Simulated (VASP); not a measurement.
# Ni (Im-3m) in VASP: vibrations by perturbation theory with LDA

Aim: the vibrations by perturbation theory of Ni with LDA.

Everything below comes from runs of VASP 6.6.1. Logs are shortened: lines on timing, memory, paths and dates and some standing lists are left out, and cuts for length are marked.

**1. The cell of the first run**

The structure is cubic, space group Im-3m (No. 229). Conventional cell: a = 2.718 Å, b = 2.718 Å, c = 2.718 Å, α = 90.00°, β = 90.00°, γ = 90.00°. Within 3.1 Å of Ni (site symmetry m-3m) lie 14 Ni at 2.35 to 2.72 Å.

This isn't the form of Ni at room conditions, which is fcc.

**2. Vibrations by perturbation theory, LDA**

Contents of INCAR:

```
SYSTEM = Ni
PREC = Accurate
ENCUT = 520
EDIFF = 1E-8
ISMEAR = 0
SIGMA = 0.15
LREAL = .FALSE.
LASPH = .TRUE.
NELM = 100
ALGO = Normal
ISIF = 2
LWAVE = .FALSE.
LCHARG = .FALSE.
GGA = CA
IBRION = 8
NSW = 1
```

Contents of KPOINTS:

```
Automatic mesh
0
G
  20 20 12
  0 0 0
```

Contents of POSCAR:

```
Ni
1.0
   -1.3590661858      1.3590661858      1.3590661858
    1.3590661858     -1.3590661858      1.3590661858
    2.7181323716      2.7181323716      0.0000000000
Ni
2
Direct
    0.0000000000      0.0000000000      0.0000000000
    0.5000000000      0.5000000000      0.5000000000
```

Potentials or basis: VASP PAW LDA potentials, release 64 (Ni).

Launch:

```console
cat potpaw_LDA.64/Ni/POTCAR > POTCAR
mpirun -np 1 vasp_std > vasp.out
```

OUTCAR:

```text
SYSTEM = Ni
   PREC = Accurate
   ENCUT = 520
   EDIFF = 1E-8
   ISMEAR = 0
   LREAL = .FALSE.
   LASPH = .TRUE.
   NELM = 100
   ISIF = 2
   GGA = CA
   IBRION = 8
   NSW = 1

 ion  position               nearest neighbor table
   1  0.000  0.000  0.000-   2 2.35   2 2.35   2 2.35   2 2.35   2 2.72   2 2.72   2 2.72   2 2.72

   2  0.500  0.500  0.500-   1 2.35   1 2.35   1 2.35   1 2.35   1 2.72   1 2.72   1 2.72   1 2.72

  LATTYP: Found a base centered orthorhombic cell.
 ALAT       =     2.7181323716
 B/A-ratio  =     1.4142135624
 C/A-ratio  =     1.4142135624

  Lattice vectors:

 A1 = (  -1.3590661858,   1.3590661858,   1.3590661858)
 A2 = (   1.3590661858,  -1.3590661858,   1.3590661858)
 A3 = (   2.7181323716,   2.7181323716,   0.0000000000)

Analysis of symmetry for initial positions (statically):
=====================================================================
 Subroutine PRICEL returns following result:

  LATTYP: Found a body centered cubic cell.
 ALAT       =     2.7181323716

  Lattice vectors:

 A1 = (  -1.3590661858,   1.3590661858,  -1.3590661858)
 A2 = (  -1.3590661858,  -1.3590661858,   1.3590661858)
 A3 = (   1.3590661858,   1.3590661858,   1.3590661858)

   2 primitive cells build up your supercell.

 Routine SETGRP: Setting up the symmetry group for a
 base centered orthorhombic supercell.

 Subroutine GETGRP returns: Found  8 space group operations
 (whereof  8 operations were pure point group operations)
 out of a pool of  8 trial point group operations.

The static configuration has the point symmetry D_2h.

Analysis of symmetry for dynamics (positions and initial velocities):
=====================================================================
 Subroutine PRICEL returns following result:

  LATTYP: Found a body centered cubic cell.
 ALAT       =     2.7181323716

  Lattice vectors:

 A1 = (  -1.3590661858,   1.3590661858,  -1.3590661858)
 A2 = (  -1.3590661858,  -1.3590661858,   1.3590661858)
 A3 = (   1.3590661858,   1.3590661858,   1.3590661858)

   2 primitive cells build up your supercell.

 Routine SETGRP: Setting up the symmetry group for a
 base centered orthorhombic supercell.

 Subroutine GETGRP returns: Found  8 space group operations
 (whereof  8 operations were pure point group operations)
 out of a pool of  8 trial point group operations.

The dynamic configuration has the point symmetry D_2h.

 Subroutine INISYM returns: Found  8 space group operations
 (whereof  8 operations are pure point group operations),
 and found     2 'primitive' translations

----------------------------------------------------------------------------------------

                                     Primitive cell

  volume of cell :      10.0411

  direct lattice vectors                    reciprocal lattice vectors
    -1.359066186  1.359066186 -1.359066186    -0.367899669  0.367899669  0.000000000
    -1.359066186 -1.359066186  1.359066186    -0.367899669  0.000000000  0.367899669
     1.359066186  1.359066186  1.359066186     0.000000000  0.367899669  0.367899669

  length of vectors
     2.353971685  2.353971685  2.353971685     0.520288702  0.520288702  0.520288702

  position of ions in fractional coordinates (direct lattice)
     0.000000000  0.000000000  0.000000000

  ion indices of the primitive-cell ions
   primitive index   ion index
                 1           1

----------------------------------------------------------------------------------------

 KPOINTS: Automatic mesh

Automatic generation of k-mesh.
 Grid dimensions read from file:
 generate k-points for:   20   20   12

 Generating k-lattice:

  Cartesian coordinates                     Fractional coordinates (reciprocal lattice)
    -0.009197492  0.009197492  0.018394983     0.050000000  0.000000000  0.000000000
     0.009197492 -0.009197492  0.018394983     0.000000000  0.050000000  0.000000000
     0.015329153  0.015329153  0.000000000     0.000000000  0.000000000  0.083333333

  Length of vectors
     0.022529162  0.022529162  0.021678696

  Shift w.r.t. Gamma in fractional coordinates (k-lattice)
     0.000000000  0.000000000  0.000000000

 Subroutine IBZKPT returns following result:
 ===========================================

[... 53 lines left out ...]
   ISIF   =      2    stress and relaxation
   ISYM   =      2    0-nonsym 1-usesym 2-fastsym
   POTIM  = 0.5000    time-step for ionic-motion
   TEBEG  =    0.0;   TEEND  =   0.0 temperature during run
   PSTRESS=    0.0 pullay stress
   NELECT =      20.0000    total number of electrons
   NUPDOWN=      -1.0000    fix difference up-down
   EMIN   =  10.00;   EMAX   =-10.00  energy-range for DOS
   EFERMI =   0.00;   METHOD = LEGACY
   ISMEAR =     0;   SIGMA  =   0.15  broadening in eV -4-tet -1-fermi 0-gaus
   EFERMI_NEDOS =   21; number of points for ismear=-14 and -15
   IALGO  =     38    algorithm
   IMIX   =      4    mixing-type and parameters
     AMIX     =   0.40;   BMIX     =  1.00
     AMIX_MAG =   1.60;   BMIX_MAG =  1.00
  volume/ion in A,a.u.               =      10.04        67.76
  Fermi-wavevector in a.u.,A,eV,Ry     =   1.634861  3.089440 36.365260  2.672771
  Thomas-Fermi vector in A             =   2.726430
   LORBIT       =      0    0 simple, 1 ext, 2 COOP (PROOUT), +10 PAW based schemes
   GGA     = CA    functional components
   LHFCALC =     F    Hartree Fock is set to
   AEXX    =    0.0000 exact exchange contribution
   IVDW    =     0    specifies the selected vdW correction
   LEPSILON=     F    determine dielectric tensor
   LRPA    =     F    only Hartree local field effects (RPA)
 non-spin polarized calculation
 Gauss-broadening in eV      SIGMA  =   0.15
  energy-cutoff  :      520.00
  volume of cell :       20.08
 maximum number of plane-waves:       554
 NGX is ok and might be reduce to    18
   NGX =  9   NGY =  9   NGZ = 15

--------------------------------------- Ionic step        1  -------------------------------------------

 number of electron      20.0000003 magnetization

 Free energy of the ion-electron system (eV)
  ---------------------------------------------------
  ext. energy  EPLUGINS =         0.00000000
  ---------------------------------------------------
  free energy    TOTEN  =       -12.98269545 eV

  energy without entropy =      -12.94261631  energy(sigma->0) =      -12.96265588

 E-fermi :  10.0465     XC(G=0): -14.0920

 val. band max:       10.0448257472   @ k =   0.5000   0.3500   0.4167
 cond. band min:      10.0471047623   @ k =  -0.4000   0.4000   0.5000
 fundamental gap:      0.0022790151
 Fermi energy:        10.0464911860

 k-point     1 :       0.0000    0.0000    0.0000
  band No.  band energies     occupation
      1       0.6925      2.00000
      2       5.2085      2.00000
      3       6.8384      2.00000
      4       7.9044      2.00000
      5       7.9051      2.00000
      6       7.9056      2.00000
      7       9.3847      2.00000
      8       9.4453      2.00000
      9       9.4455      2.00000
     10       9.6300      1.99991
     11      10.3173      0.01067
     12      10.5014      0.00002
     13      17.4119      0.00000
     14      29.9593      0.00000
[... 377 lines left out ...]
      1       3.9846      2.00000
      2       6.6620      2.00000
      3       7.0198      2.00000
      4       7.0198      2.00000
      5       7.2725      2.00000
      6       7.2740      2.00000
      7       9.2578      2.00000
      8       9.5315      2.00000
      9       9.5825      1.99999
     10       9.5831      1.99999
     11       9.8618      1.91833
     12      17.0368      0.00000
     13      17.0371      0.00000
     14      19.6424      0.00000

 [... further k-points ...]
[... 5 lines left out ...]
  --------------------------------------------------------------------------------------
  -------------------------------------------------------------------------------------
  Total       -0.0032147     -0.0032147     -0.0063179      0.0000280      0.0000000     -0.0000000
  in kB       -0.2564750     -0.2564750     -0.5040483      0.0022364      0.0000000     -0.0000000
  external PRESSURE =      -0.3389994 kB  Pullay stress =       0.0000000 kB

 VOLUME and BASIS-vectors are now :
 -----------------------------------------------------------------------------
  energy-cutoff  :      520.00
  volume of cell :       20.08
      direct lattice vectors                 reciprocal lattice vectors
    -1.359066186  1.359066186  1.359066186    -0.183949835  0.183949835  0.367899669
     1.359066186 -1.359066186  1.359066186     0.183949835 -0.183949835  0.367899669
     2.718132372  2.718132372  0.000000000     0.183949835  0.183949835  0.000000000

 POSITION                                       TOTAL-FORCE (eV/Angst)
 -----------------------------------------------------------------------------------
      0.00000      0.00000      0.00000         0.000000      0.000000     -0.000000
      1.35907      1.35907      1.35907        -0.000000     -0.000000      0.000000
 -----------------------------------------------------------------------------------
    total drift:                               -0.000000      0.000000     -0.000000

  FREE ENERGIE OF THE ION-ELECTRON SYSTEM (eV)
  ---------------------------------------------------
  free  energy   TOTEN  =       -12.9826954454 eV

  energy  without entropy=      -12.9426163082  energy(sigma->0) =      -12.96265588

[... ionic steps 2 to 3 ...]

--------------------------------------- Ionic step        4  -------------------------------------------

------------------------ aborting loop because EDIFF is reached ----------------------------------------

[... ionic steps 5 to 5 ...]

--------------------------------------- Ionic step        6  -------------------------------------------

 Free energy of the ion-electron system (eV)
  ---------------------------------------------------
  ---------------------------------------------------
  free energy    TOTEN  =        -0.17669402 eV

  energy without entropy =       -0.17669401

------------------------ aborting loop because EDIFF is reached ----------------------------------------

 INTERNAL STRAIN TENSOR  FOR ION    1  DIRECTION 3   (eV/Angst):
 -----------------------------------------------------------------------------
    -0.00190  0.00272 -0.00000
     0.00272 -0.00190  0.00000
    -0.00000  0.00000  0.00724

 INTERNAL STRAIN TENSOR FOR ION    2 for displacements in x,y,z  (eV/Angst):
          X           Y           Z          XY          YZ          ZX
  --------------------------------------------------------------------------------
  x     0.00000     0.00000     0.00000     0.00000     0.00000     0.00000
  y     0.00000     0.00000     0.00000     0.00000     0.00000     0.00000
  z     0.00000     0.00000     0.00000     0.00000     0.00000     0.00000

 SECOND DERIVATIVES (NOT SYMMETRIZED)
 ------------------------------------
               1X          1Y          1Z          2X          2Y          2Z
  1X    -5.545528   -5.774589    0.000000    5.545528    5.774589    0.000000
  1Y    -5.774589   -5.545528    0.000000    5.774589    5.545528    0.000000
  1Z     0.000000    0.000000   -5.181032   -0.000000   -0.000000    5.181032
  2X     5.545528    5.774589    0.000000   -5.545528   -5.774589    0.000000
  2Y     5.774589    5.545528    0.000000   -5.774589   -5.545528    0.000000
  2Z    -0.000000   -0.000000    5.181032    0.000000    0.000000   -5.181032

 Eigenvectors and eigenvalues of the dynamical matrix
 ----------------------------------------------------

   1 f  =    9.709774 THz    61.008311 2PiTHz  323.883207 cm-1    40.156382 meV
             X         Y         Z           dx          dy          dz
      0.000000  0.000000  0.000000     0.500000    0.500000    0.000000
      1.359066  1.359066  1.359066    -0.500000   -0.500000   -0.000000
[... 11 lines left out ...]
   4 f  =    0.000000 THz     0.000001 2PiTHz    0.000003 cm-1     0.000000 meV
             X         Y         Z           dx          dy          dz
      0.000000  0.000000  0.000000     0.644348   -0.275442    0.094590
      1.359066  1.359066  1.359066     0.644348   -0.275442    0.094590

   5 f/i=    0.000000 THz     0.000001 2PiTHz    0.000003 cm-1     0.000000 meV
             X         Y         Z           dx          dy          dz
      0.000000  0.000000  0.000000     0.279661    0.649295   -0.014330
      1.359066  1.359066  1.359066     0.279661    0.649295   -0.014330

   6 f/i=    1.381207 THz     8.678380 2PiTHz   46.072110 cm-1     5.712211 meV
             X         Y         Z           dx          dy          dz
      0.000000  0.000000  0.000000    -0.500000    0.500000    0.000000
      1.359066  1.359066  1.359066     0.500000   -0.500000    0.000000

--------------------------------------------------------------------------------------------------------

 ELASTIC MODULI CONTR FROM IONIC RELAXATION (kBar)
 Direction    XX          YY          ZZ          XY          YZ          ZX
 --------------------------------------------------------------------------------
 XX           0.0000      0.0000      0.0000      0.0000      0.0000      0.0000
 YY           0.0000      0.0000      0.0000      0.0000      0.0000      0.0000
 ZZ           0.0000      0.0000      0.0000      0.0000      0.0000      0.0000
 XY           0.0000      0.0000      0.0000      0.0000      0.0000      0.0000
 YZ           0.0000      0.0000      0.0000      0.0000      0.0000      0.0000
 ZX           0.0000      0.0000      0.0000      0.0000      0.0000      0.0000
 --------------------------------------------------------------------------------
```

Run time: 17 min. Hardware: 1 thread of Oxide Virtual Turin-like, shared host; peak memory 0.69 GiB.

What came out:

```
Highest phonon frequency at Γ : 324 cm⁻¹
Most unstable mode            : 46i cm⁻¹
```

Phonon frequencies in cm⁻¹ (negative: imaginary):
```tsv
q point	frequencies
(0.000, 0.000, 0.000)	-46 0 0 0 219 324
```

Caveat: some modes are imaginary; the run has no spin polarisation.
